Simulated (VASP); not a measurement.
Ca3F:

```xyz
4
Lattice="4.5145 0.0000 0.0000 0.0000 4.5145 0.0000 0.0000 0.0000 4.4681" Properties=species:S:1:pos:R:3 pbc="T T T"
Ca    0.0000    2.2572    2.2340
Ca    2.2572    0.0000    2.2340
Ca    2.2572    2.2572    0.0000
F     0.0000    0.0000    0.0000
```

```yaml
Program: VASP 6.6.1
Task: relaxation of cell and atoms
Functional: PBE
Potentials_or_basis: VASP PAW PBE potentials, release 64 (Ca_sv, F_h)
Cutoff: 1350 eV
k_mesh: 4 × 4 × 4
Occupations: gaussian, width 0.1 eV
Spin: no spin polarisation
```

At the start: pressure 12.7 GPa; volume 22.77 Å³/atom.

Q: How do energy, volume and symmetry change on relaxing?

A: Over 20 steps the energy falls by 459.2 meV/atom and the volume is 34.39 Å³/atom (+51.1 %); space group Pm-3m (No. 221, to 0.1 Å) before, P4/mmm (No. 123, to 0.1 Å).

The path:
| step | energy change (eV) | largest force (eV/Å) | pressure (GPa) | volume (Å³) |
| --- | --- | --- | --- | --- |
| 1 | 0.0000 | 0.0000 | 12.72 | 91.06 |
| 2 | -1.1831 | 0.0000 | 3.32 | 117.02 |
| 3 | -1.3684 | 0.0000 | 0.88 | 131.81 |
| 4 | -1.3875 | 0.0000 | 0.06 | 138.46 |
| 5 | -1.3875 | 0.0000 | -0.06 | 139.55 |
| 6 | -1.3890 | 0.0000 | -0.06 | 139.56 |
| 7 | -1.3960 | 0.0000 | -0.08 | 139.56 |
| 8 | -1.4198 | 0.0000 | -0.11 | 139.50 |
| 9 | -1.4983 | 0.0000 | -0.13 | 139.10 |
| 10 | -1.7089 | 0.0000 | 0.07 | 137.09 |
| 11 | -1.5106 | 0.0000 | 1.76 | 127.86 |
| 12 | -1.8026 | 0.0000 | 0.36 | 135.23 |
| 13 | -1.8101 | 0.0000 | 0.91 | 132.31 |
| 14 | -1.8271 | 0.0000 | 0.66 | 133.66 |
| 15 | -1.8266 | 0.0000 | 0.71 | 133.40 |
| 16 | -1.8278 | 0.0000 | 0.66 | 133.76 |
| 17 | -1.8281 | 0.0000 | 0.60 | 134.11 |
| 18 | -1.8295 | 0.0000 | 0.55 | 134.45 |
| 19 | -1.8331 | 0.0000 | 0.39 | 135.48 |
| 20 | -1.8368 | 0.0000 | 0.09 | 137.56 |

Final structure:
```xyz
4
Lattice="5.9213 0.0000 0.0000 0.0000 5.9213 0.0000 0.0000 0.0000 3.9232" Properties=species:S:1:pos:R:3 pbc="T T T"
Ca    0.0000    2.9607    1.9616
Ca    2.9607    0.0000    1.9616
Ca    2.9607    2.9607    0.0000
F     0.0000    0.0000    3.9232
```

Caveat: the volume moved by over 15 % at a fixed basis, so the end points are rough.

Run time: the PBE cell relaxation behind this (4 atoms in its input) needed 38 min (wall time) on one MPI rank of Intel Xeon Platinum 8488C (Sapphire Rapids). Launch command: `mpirun -np 1 vasp_std > vasp.out`. The host was shared with other jobs, which can slow a run.
